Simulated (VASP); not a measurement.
MnSn3:

```
Sn Mn
1.0
     0.00000    3.66844    3.66844
     3.66844    0.00000    3.66844
     3.66844    3.66844    0.00000
Sn Mn
3 1
Direct
  0.25000 0.25000 0.25000
  0.75000 0.75000 0.75000
  0.50000 0.50000 0.50000
  0.00000 0.00000 0.00000
```

Base run:

```yaml
Program: VASP 6.6.1
Functional: PBE
Potentials_or_basis: VASP PAW PBE potentials, release 64 (Sn_d, Mn_pv)
Cutoff: 520 eV
k_mesh: 10 × 10 × 10
Occupations: gaussian, width 0.1 eV
Spin: no spin polarisation
```

Its results: band gap on the k mesh zero (an odd number of electrons rules out a gap without spin polarisation); pressure -6.5 GPa.

Problem. The run is repeated on the same cell with these changes: functional from PBE to r2SCAN; further incar settings from ALGO = Fast; EDIFF = 1e-06; NBANDS = 36 to ALGO = Normal; EDIFF = 1e-06; NBANDS = 36. What comes out?

Solution. Band gap on the k mesh zero (an odd number of electrons rules out a gap without spin polarisation); pressure -8.3 GPa.

Caveats: the cell stands under tension; spin-orbit coupling is left out, which moves the levels of the heavy elements; the run has no spin polarisation; the PAW data sets were made with another functional, which shifts forces and pressure a little (at least some runs).

Wall-clock times with 4 atoms in the input: PBE single point, 4.2 min; r2SCAN single point, 21 min. They ran on one MPI rank of Intel Xeon Platinum 8375C (Ice Lake). Launch command: `mpirun -np 1 vasp_std > vasp.out`. This isn't a like-for-like benchmark. The hosts were shared with other jobs, which can slow a run.
